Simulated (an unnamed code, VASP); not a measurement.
# Two plane-wave programs on Zr2PbO

```xyz
4
Lattice="2.2973 1.3264 6.4139 -2.2973 1.3264 6.4139 0.0000 -2.6527 6.4139" Properties=species:S:1:pos:R:3 pbc="T T T"
Zr    0.0000    0.0000    7.6761
Zr    0.0000    0.0000   11.5654
Pb    0.0000    0.0000    0.0000
O     0.0000    0.0000    9.6208
```

Alike in both runs: functional PBE; k mesh 6 × 6 × 6; occupations gaussian, width 0.1 eV; no spin polarisation.

The unnamed code relaxed the structure, and its values are those at the end. VASP's run is a single point on that final structure, the one shown.

|  | VASP | unnamed code |
| --- | --- | --- |
| version | VASP 6.6.1 | unnamed code |
| potentials or method | VASP PAW PBE potentials, release 64 (Zr_sv, Pb_d, O) | scalar-relativistic, plane waves, PAW |
| plane-wave cutoff (eV) | 600 | 420 |
| valence electrons in the cell | 44 | 44 |

The unnamed code gave:

| Quantity | Value |
| --- | --- |
| gap on the k mesh at the Fermi level (eV) | none |
| pressure (GPa) | 0.0 |
| rms of the force components (eV/Å) | 0.004 |

Problem. What did VASP give for the same quantities?

Solution. gap on the k mesh at the Fermi level (eV): none; pressure (GPa): 0.1; rms of the force components (eV/Å): 0.021.

A gap of «none» marks a metal or a gap that the smearing closes. With one functional, cell and mesh, what is left measures potentials, basis and numerics.

Spin-orbit coupling is off throughout.

Run times:

|  | unnamed code | VASP |
| --- | --- | --- |
| wall time | 171 s | not given |
| run on | 1 thread | 1 core |
| processor | AMD EPYC (Zen 3) | virtual AMD Turin |
| launch command | `dft run input.yaml --threads 1 --pin off --max-ram 2560MiB --backend cpu --events-out ev --progress --plain --runs-dir out` | `mpirun -np 1 vasp_std > vasp.out` |

Each time is that of a single run on a shared host, so it is rough. The unnamed code's time covers its whole relaxation, of 13 steps. The unnamed code was a development build.
